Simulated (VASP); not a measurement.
Runs of VASP 6.6.1 on NaH. The structure is that of space group Fm-3m (No. 225), or close to it. The cells are those of the table. 

```csv
level,potentials or basis,cell,k mesh,cutoff (eV),smearing,grid for exact exchange (PRECFOCK),share of exact exchange,screening parameter,gap on the mesh (eV),pressure (GPa)
HSE06,"VASP PAW PBE potentials, release 64 (Na_pv, H)","a = 3.451 Å, angles 60.0°, 2 atoms",6 × 6 × 6,400,gaussian 0.01 eV,Normal,0.25,0.2079 1/Å,4.78,-1.5
PBE,"VASP PAW PBE potentials, release 64 (Na_pv, H)","a = 3.451 Å, angles 60.0°, 2 atoms",10 × 10 × 10,500,fermi-dirac 0.02 eV,-,-,-,3.73,-0.7
PBE0,"VASP PAW PBE potentials, release 64 (Na_pv, H)","a = 3.380 Å, angles 60.0°, 2 atoms",6 × 6 × 6,520,fermi-dirac 0.05 eV,Normal,0.25,-,(a),0.4
HSE06,"VASP PAW PBE potentials, release 64 (Na_pv, H)","a = 3.451 Å, angles 60.0°, 2 atoms",6 × 6 × 6,520,fermi-dirac 0.05 eV,Normal,0.25,0.2079 1/Å,4.78,-1.0
PBE0,"VASP PAW PBE potentials, release 64 (Na_pv, H)","a = 3.474 Å, angles 60.0°, 2 atoms",6 × 6 × 6,520,fermi-dirac 0.05 eV,Normal,0.25,-,5.48,-1.4
PBE0,"VASP PAW PBE potentials, release 64 (Na_pv, H)","a = 3.428 Å, angles 60.0°, 2 atoms",6 × 6 × 6,520,fermi-dirac 0.05 eV,Normal,0.25,-,5.56,-0.6
PBEsol,"VASP PAW PBE potentials, release 64 (Na_pv, H)","a = 3.451 Å, angles 60.0°, 2 atoms",10 × 10 × 10,500,gaussian 0.01 eV,-,-,-,3.54,-1.2
PBE0,"VASP PAW PBE potentials, release 64 (Na_pv, H)","a = 3.451 Å, angles 60.0°, 2 atoms",6 × 6 × 6,400,gaussian 0.01 eV,Normal,0.25,-,5.51,-1.5
PBE,"VASP PAW PBE potentials, release 64 (Na_pv, H)","a = 3.451 Å, angles 60.0°, 2 atoms",6 × 6 × 6,500,gaussian 0.01 eV,-,-,-,3.76,-0.7
PBE0,"VASP PAW PBE potentials, release 64 (Na_pv, H)","a = 3.404 Å, angles 60.0°, 2 atoms",6 × 6 × 6,520,fermi-dirac 0.05 eV,Normal,0.25,-,(b),-0.1
LDA,"VASP PAW LDA potentials, release 64 (Na_pv, H)","a = 3.451 Å, angles 60.0°, 2 atoms",10 × 10 × 10,500,gaussian 0.01 eV,-,-,-,3.38,-2.7
PBE0,"VASP PAW PBE potentials, release 64 (Na_pv, H)","a = 3.451 Å, angles 60.0°, 2 atoms",6 × 6 × 6,520,fermi-dirac 0.05 eV,Normal,0.25,-,5.52,-1.0
```

Alike in all rows: task single point; no spin polarisation.

Q: Estimate the missing entries.

A: (a) 5.65; (b) 5.61.

Caveats: the PAW data sets were made with another functional, which shifts forces and pressure a little (at least some runs).

A k mesh can miss the band edges.

Wall time of the runs with 2 atoms in the input: PBE single point (2 runs), 5 to 14 s each; PBEsol single point, 10 s; LDA single point, 11 s; HSE06 single point (2 runs), 3.6 to 4.7 min each; PBE0 single point (6 runs), 3.4 to 8.8 min each. They ran on one MPI rank of various AMD EPYC and Intel Xeon processors. Launch command: `mpirun -np 1 vasp_std > vasp.out`. This isn't a like-for-like benchmark. The hosts were shared with other jobs.
